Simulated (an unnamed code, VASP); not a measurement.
**Two plane-wave programs on Sc**

The input INCAR:

```
PREC = Accurate
ENCUT = 520
EDIFF = 1E-6
ISMEAR = -1
SIGMA = 0.05
LREAL = F
LASPH = T
NELM = 100
ALGO = Normal
ISIF = 2
LWAVE = F
LCHARG = F
GGA = CA
NBANDS = 18
```

Contents of KPOINTS:

```
Automatic mesh
0
Gamma
  7 7 4
```

File POSCAR:

```
Sc
1.0
    3.2603250000     -0.0187160000      0.0161470000
   -1.6463710000      2.8920360000     -0.0059520000
    0.0257320000      0.0039030000      5.3207690000
Sc
2
Direct
    0.6666666667      0.3333333333      0.7500000000
    0.3333333333      0.6666666667      0.2500000000
```

The input input.yaml:

```yaml
crystal:
  lattice:
    - [3.260325, -0.018716, 0.016147]
    - [-1.646371, 2.892036, -0.005952]
    - [0.025732, 0.003903, 5.320769]
  atoms:
    - { symbol: Sc, position: [0.6666666667, 0.3333333333, 0.75] }
    - { symbol: Sc, position: [0.3333333333, 0.6666666667, 0.25] }
hamiltonian:
  xc: lda
  pseudopotentials: { kind: paw, accuracy: standard }
kpoints:
  mp_grid: { grid: [7, 7, 4] }
scf:
  occupations: { method: fermi_dirac, width: 0.05 }
output:
  forces: true
  stress: true
  eigenvalues: true
```

Alike in both runs: task single point; functional LDA; k mesh 7 × 7 × 4; occupations fermi-dirac, width 0.05 eV; no spin polarisation.

|  | VASP | unnamed code |
| --- | --- | --- |
| version | VASP 6.6.1 | unnamed code |
| potentials or method | VASP PAW LDA potentials, release 64 (Sc_sv) | JTH PAW LDA |
| plane-wave cutoff (eV) | 520 | 1350 |
| valence electrons in the cell | 22 | 22 |

```csv
,VASP,unnamed code,unnamed code less VASP
gap on the k mesh at the Fermi level (eV),none,none,-
pressure (GPa),-5.3,-5.3,0.00
"traceless stress, the component that is largest in VASP (GPa)",-2.20,-2.20,+0.003
rms of the force components (eV/Å),0.017,0.017,-0.0001
```

LDA's correlation is that of Perdew and Zunger in VASP and of Perdew and Wang (1992) in the unnamed code. Atom by atom the forces differ by 0.000 eV/Å (rms over components). A gap of «none» marks a metal or a gap that the smearing closes.

Cost of the runs:

|  | VASP | unnamed code |
| --- | --- | --- |
| wall time | not given | 16 s |
| run on | 1 core | 1 thread |
| processor | Intel Xeon Platinum 8559C (Emerald Rapids) | Arm Neoverse V1 |
| launch command | `mpirun -np 1 vasp_std > vasp.out` | `dft run input.yaml --threads 1 --pin off --max-ram 2560MiB --backend cpu --events-out ev --progress --plain --runs-dir out` |

Each run was timed once on a host shared with other jobs, which can slow it. A run may also have computed things that aren't shown. The unnamed code was a development build.
